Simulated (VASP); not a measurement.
# Fe (Im-3m) in VASP: single point with PBE

Aim: the single point of Fe with PBE.

Program: VASP 6.6.1. These are calculated values, not measurements. Logs are shortened: lines on timing, memory, paths and dates and some standing lists are left out, and cuts for length are marked.

### 1 The cell of the first run

Symmetry: Im-3m, No. 229, cubic system. The conventional cell has a = 2.866 Å, b = 2.866 Å, c = 2.866 Å, α = 90.00°, β = 90.00°, γ = 90.00°. Within 3.3 Å of Fe (site symmetry m-3m) lie 14 Fe at 2.48 to 2.87 Å.

### 2 Single point, PBE, collinear spin, ferromagnetic start

The input, INCAR:

```
PREC = Accurate ; ENCUT = 600
EDIFF = 1E-6 ; ISMEAR = -1
SIGMA = 0.1 ; LREAL = False
LASPH = True ; NELM = 200
ALGO = Normal ; ISIF = 2
LWAVE = False ; LCHARG = False
ISPIN = 2 ; MAGMOM = 2
LORBIT = 11 ; LMAXMIX = 4
GGA = PE ; NBANDS = 14
GGA_COMPAT = False
```

The input, KPOINTS:

```
regular mesh
0
Gamma
  10 10 10
```

The input, POSCAR:

```
Fe
1.0
    1.4330000000      1.4330000000      1.4330000000
   -1.4330000000      1.4330000000      1.4330000000
   -1.4330000000     -1.4330000000      1.4330000000
Fe
1
Direct
    0.0000000000      0.0000000000      0.0000000000
```

Potentials or basis: VASP PAW PBE potentials, release 64 (Fe).

Run with:

```sh
cat potpaw_PBE.64/Fe/POTCAR > POTCAR
mpirun -np 1 vasp_std > vasp.out
```

OUTCAR:

```text
PREC = Accurate
   ENCUT = 600
   EDIFF = 1E-6
   ISMEAR = -1
   LREAL = False
   LASPH = True
   NELM = 200
   ISIF = 2
   ISPIN = 2
   LORBIT = 11
   GGA = PE

 ion  position               nearest neighbor table
   1  0.000  0.000  0.000-

  LATTYP: Found a body centered cubic cell.
 ALAT       =     2.8660000000

  Lattice vectors:

 A1 = (   1.4330000000,  -1.4330000000,  -1.4330000000)
 A2 = (   1.4330000000,   1.4330000000,   1.4330000000)
 A3 = (  -1.4330000000,  -1.4330000000,   1.4330000000)

Analysis of symmetry for initial positions (statically):
=====================================================================
 Subroutine PRICEL returns:
 Original cell was already a primitive cell.

 Routine SETGRP: Setting up the symmetry group for a
 body centered cubic supercell.

 Subroutine GETGRP returns: Found 48 space group operations
 (whereof 48 operations were pure point group operations)
 out of a pool of 48 trial point group operations.

The static configuration has the point symmetry O_h .

Analysis of symmetry for dynamics (positions and initial velocities):
=====================================================================
 Subroutine PRICEL returns:
 Original cell was already a primitive cell.

 Routine SETGRP: Setting up the symmetry group for a
 body centered cubic supercell.

 Subroutine GETGRP returns: Found 48 space group operations
 (whereof 48 operations were pure point group operations)
 out of a pool of 48 trial point group operations.

The dynamic configuration has the point symmetry O_h .

Analysis of structural, dynamic, and magnetic symmetry:
=====================================================================
 Subroutine PRICEL returns:
 Original cell was already a primitive cell.

 Routine SETGRP: Setting up the symmetry group for a
 body centered cubic supercell.

 Subroutine GETGRP returns: Found 48 space group operations
 (whereof 48 operations were pure point group operations)
 out of a pool of 48 trial point group operations.

The overall configuration has the point symmetry O_h .

 Subroutine INISYM returns: Found 48 space group operations
 (whereof 48 operations are pure point group operations),
 and found     1 'primitive' translations

----------------------------------------------------------------------------------------

                                     Primitive cell

  volume of cell :      11.7706

  direct lattice vectors                    reciprocal lattice vectors
     1.433000000  1.433000000  1.433000000     0.348918353  0.000000000  0.348918353
    -1.433000000  1.433000000  1.433000000    -0.348918353  0.348918353  0.000000000
    -1.433000000 -1.433000000  1.433000000     0.000000000 -0.348918353  0.348918353

  length of vectors
     2.482028807  2.482028807  2.482028807     0.493445067  0.493445067  0.493445067

  position of ions in fractional coordinates (direct lattice)
     0.000000000  0.000000000  0.000000000

  ion indices of the primitive-cell ions
   primitive index   ion index
                 1           1

----------------------------------------------------------------------------------------

 KPOINTS: regular mesh

Automatic generation of k-mesh.
 Grid dimensions read from file:
 generate k-points for:   10   10   10

 Generating k-lattice:

  Cartesian coordinates                     Fractional coordinates (reciprocal lattice)
     0.034891835  0.000000000  0.034891835     0.100000000  0.000000000  0.000000000
    -0.034891835  0.034891835  0.000000000     0.000000000  0.100000000  0.000000000
     0.000000000 -0.034891835  0.034891835     0.000000000  0.000000000  0.100000000

  Length of vectors
     0.049344507  0.049344507  0.049344507

  Shift w.r.t. Gamma in fractional coordinates (k-lattice)
     0.000000000  0.000000000  0.000000000

 Subroutine IBZKPT returns following result:
 ===========================================

 Found     47 irreducible k-points:

 Following reciprocal coordinates:
            Coordinates               Weight
  0.000000  0.000000  0.000000      1.000000
  0.100000  0.000000  0.000000     12.000000
  0.200000  0.000000  0.000000     12.000000
  0.300000  0.000000  0.000000     12.000000
  0.400000  0.000000  0.000000     12.000000
  0.500000  0.000000  0.000000      6.000000
[... 16 lines left out ...]
  0.100000  0.300000  0.100000      8.000000
  0.500000  0.300000  0.100000     24.000000
 [... further k-points ...]
   k-points           NKPTS =     47   k-points in BZ     NKDIM =     47   number of bands    NBANDS=     14
   number of dos      NEDOS =    301   number of ions     NIONS =      1
   total plane-waves  NPLWV =   8000
   dimension x,y,z NGX =    20 NGY =   20 NGZ =   20
   dimension x,y,z NGXF=    40 NGYF=   40 NGZF=   40
   ions per type =               1
   NGX,Y,Z   is equivalent  to a cutoff of  13.40, 13.40, 13.40 a.u.
   NGXF,Y,Z  is equivalent  to a cutoff of  26.79, 26.79, 26.79 a.u.
 SYSTEM =  unknown system
   PREC   = accura    normal or accurate (medium, high low for compatibility)
   ISTART =      0    job   : 0-new  1-cont  2-samecut
   ICHARG =      2    charge: 1-file 2-atom 10-const
   ISPIN  =      2    spin polarized calculation?
   LNONCOLLINEAR =      F non collinear calculations
   LSORBIT =      F    spin-orbit coupling
   LASPH  =      T    aspherical Exc in radial PAW
   ENCUT  =  600.0 eV  44.10 Ry    6.64 a.u.   4.96  4.96  4.96*2*pi/ulx,y,z
   NELM   =    200;   NELMIN=  2; NELMDL= -5     # of ELM steps
   EDIFF  = 0.1E-05   stopping-criterion for ELM
   LREAL  =      F    real-space projection
   EDIFFG = 0.1E-04   stopping-criterion for IOM
   NSW    =      0    number of steps for IOM
   IBRION =     -1    ionic relax: 0-MD 1-quasi-New 2-CG
   NFREE  =      0    steps in history (QN), initial steepest desc. (CG)
   ISIF   =      2    stress and relaxation
   ISYM   =      2    0-nonsym 1-usesym 2-fastsym
   POTIM  = 0.5000    time-step for ionic-motion
   TEBEG  =    0.0;   TEEND  =   0.0 temperature during run
   PSTRESS=    0.0 pullay stress
   NELECT =       8.0000    total number of electrons
   NUPDOWN=      -1.0000    fix difference up-down
   EMIN   =  10.00;   EMAX   =-10.00  energy-range for DOS
   EFERMI =   0.00;   METHOD = LEGACY
   ISMEAR =    -1;   SIGMA  =   0.10  broadening in eV -4-tet -1-fermi 0-gaus
   EFERMI_NEDOS =   21; number of points for ismear=-14 and -15
   IALGO  =     38    algorithm
   IMIX   =      4    mixing-type and parameters
     AMIX     =   0.40;   BMIX     =  1.00
     AMIX_MAG =   1.60;   BMIX_MAG =  1.00
  volume/ion in A,a.u.               =      11.77        79.43
  Fermi-wavevector in a.u.,A,eV,Ry     =   1.439368  2.720012 28.188298  2.071781
  Thomas-Fermi vector in A             =   2.558232
   LORBIT       =     11    0 simple, 1 ext, 2 COOP (PROOUT), +10 PAW based schemes
   GGA     = PE    functional components
   LHFCALC =     F    Hartree Fock is set to
   AEXX    =    0.0000 exact exchange contribution
   IVDW    =     0    specifies the selected vdW correction
   LEPSILON=     F    determine dielectric tensor
   LRPA    =     F    only Hartree local field effects (RPA)
 spin polarized calculation
  energy-cutoff  :      600.00
  volume of cell :       11.77
 maximum number of plane-waves:       410
   NGX =  9   NGY =  9   NGZ =  9

 number of electron       7.9999998 magnetization       2.1873465

 Free energy of the ion-electron system (eV)
  ---------------------------------------------------
  ext. energy  EPLUGINS =         0.00000000
  ---------------------------------------------------
  free energy    TOTEN  =        -8.25109209 eV

  energy without entropy =       -8.22109419  energy(sigma->0) =       -8.23609314

 E-fermi :   5.4613     XC(G=0): -12.9183

 val. band max:        5.4262721307   @ k =   0.5000   0.4000   0.3000
 cond. band min:       5.4614003703   @ k =   0.4000   0.1000   0.1000
 fundamental gap:      0.0351282395
 Fermi energy:         5.4613424800

 spin component 1

 k-point     1 :       0.0000    0.0000    0.0000
  band No.  band energies     occupation
      1      -2.7460      1.00000
      2       3.2347      1.00000
      3       3.2347      1.00000
      4       3.2347      1.00000
      5       4.3683      0.99998
      6       4.3683      0.99998
      7      30.1560      0.00000
      8      30.1560      0.00000
      9      30.1560      0.00000
     10      35.0078      0.00000
     11      35.0078      0.00000
     12      37.1181      0.00000
     13      37.1181      0.00000
     14      37.1259      0.00000

 k-point     2 :       0.1000    0.0000    0.0000
  band No.  band energies     occupation
      1      -2.3466      1.00000
      2       3.1309      1.00000
      3       3.2218      1.00000
      4       3.4435      1.00000
      5       4.2753      0.99999
      6       4.3772      0.99998
      7      27.7157      0.00000
      8      29.4567      0.00000
      9      29.8432      0.00000
     10      33.6555      0.00000
     11      34.0105      0.00000
     12      34.1628      0.00000
     13      36.5459      0.00000
     14      38.2177      0.00000
[... 343 lines left out ...]
      1      -0.5495      1.00000
      2       2.7329      1.00000
      3       2.7329      1.00000
      4       4.3316      0.99999
      5       4.3316      0.99999
      6       4.6777      0.99961
      7      23.2478      0.00000
      8      23.2478      0.00000
      9      25.8588      0.00000
     10      32.3436      0.00000
     11      37.2233      0.00000
     12      37.2233      0.00000
     13      38.0151      0.00000
     14      38.0151      0.00000

 k-point    24 :       0.5000    0.3000    0.1000
  band No.  band energies     occupation
      1       1.7887      1.00000
      2       2.1017      1.00000
      3       2.8825      1.00000
      4       4.3436      0.99999
      5       5.0505      0.98384
      6       8.4907      0.00000
      7      15.5410      0.00000
      8      16.4389      0.00000
      9      27.8070      0.00000
     10      28.1403      0.00000
     11      31.7739      0.00000
     12      38.5601      0.00000
     13      42.7331      0.00000
     14      44.0072      0.00000

 [... further k-points ...]

 spin component 2

 k-point     1 :       0.0000    0.0000    0.0000
  band No.  band energies     occupation
      1      -2.6143      1.00000
      2       5.1487      0.95797
      3       5.1488      0.95791
      4       5.1489      0.95791
      5       7.1272      0.00000
      6       7.1274      0.00000
      7      29.8593      0.00000
      8      29.8593      0.00000
      9      29.8593      0.00000
     10      35.1652      0.00000
     11      35.1652      0.00000
     12      37.7354      0.00000
     13      37.7355      0.00000
     14      37.7355      0.00000

 k-point     2 :       0.1000    0.0000    0.0000
  band No.  band energies     occupation
      1      -2.2125      1.00000
      2       5.0226      0.98773
      3       5.1207      0.96790
      4       5.3771      0.69892
      5       6.9984      0.00000
      6       7.1374      0.00000
      7      27.7687      0.00000
      8      29.3001      0.00000
      9      29.6944      0.00000
     10      34.2924      0.00000
     11      34.4734      0.00000
     12      34.8822      0.00000
     13      36.7076      0.00000
     14      38.7107      0.00000
[... 343 lines left out ...]
      1      -0.3655      1.00000
      2       4.5370      0.99990
      3       4.5371      0.99990
      4       6.6678      0.00001
      5       7.0341      0.00000
      6       7.0342      0.00000
      7      23.6371      0.00000
      8      23.6371      0.00000
      9      26.6282      0.00000
     10      32.0500      0.00000
     11      37.5116      0.00000
     12      37.5116      0.00000
     13      38.6239      0.00000
     14      38.6239      0.00000

 k-point    24 :       0.5000    0.3000    0.1000
  band No.  band energies     occupation
      1       3.0219      1.00000
      2       3.8776      1.00000
      3       4.5882      0.99984
      4       6.5807      0.00001
      5       7.3577      0.00000
      6       9.9674      0.00000
      7      16.4399      0.00000
      8      17.1630      0.00000
      9      28.2047      0.00000
     10      28.4110      0.00000
     11      32.1057      0.00000
     12      39.3134      0.00000
     13      43.1075      0.00000
     14      44.4216      0.00000

 [... further k-points ...]
[... 5 lines left out ...]
  --------------------------------------------------------------------------------------
  -------------------------------------------------------------------------------------
  Total       -0.5619561     -0.5619561     -0.5619561     -0.0000000     -0.0000000     -0.0000000
  in kB      -76.4917225    -76.4917225    -76.4917225     -0.0000000     -0.0000000     -0.0000000
  external PRESSURE =     -76.4917225 kB  Pullay stress =       0.0000000 kB

 VOLUME and BASIS-vectors are now :
 -----------------------------------------------------------------------------
  energy-cutoff  :      600.00
  volume of cell :       11.77
      direct lattice vectors                 reciprocal lattice vectors
     1.433000000  1.433000000  1.433000000     0.348918353  0.000000000  0.348918353
    -1.433000000  1.433000000  1.433000000    -0.348918353  0.348918353  0.000000000
    -1.433000000 -1.433000000  1.433000000     0.000000000 -0.348918353  0.348918353

 POSITION                                       TOTAL-FORCE (eV/Angst)
 -----------------------------------------------------------------------------------
      0.00000      0.00000      0.00000        -0.000000     -0.000000     -0.000000
 -----------------------------------------------------------------------------------
    total drift:                               -0.000000      0.000000      0.000000

  FREE ENERGIE OF THE ION-ELECTRON SYSTEM (eV)
  ---------------------------------------------------
  free  energy   TOTEN  =        -8.2510920948 eV

  energy  without entropy=       -8.2210941932  energy(sigma->0) =       -8.23609314

 total charge

# of ion       s       p       d       tot
------------------------------------------
    1        0.471   0.511   6.215   7.197

 magnetization (x)

# of ion       s       p       d       tot
------------------------------------------
    1       -0.015  -0.061   2.271   2.195
```

Wall time 20 s (1 thread of Intel Xeon 8481C, shared host); peak memory 0.14 GiB.

Results:

```
Free energy                                           : -8.2511 eV
Pressure                                              : -7.6 GPa
Net moment                                            : 2.19 μB per cell
Site moments                                          : Fe +2.19 μB
Valence electrons inside the program's atomic spheres : Fe 7.20
```

Caveat: the cell stands under tension.
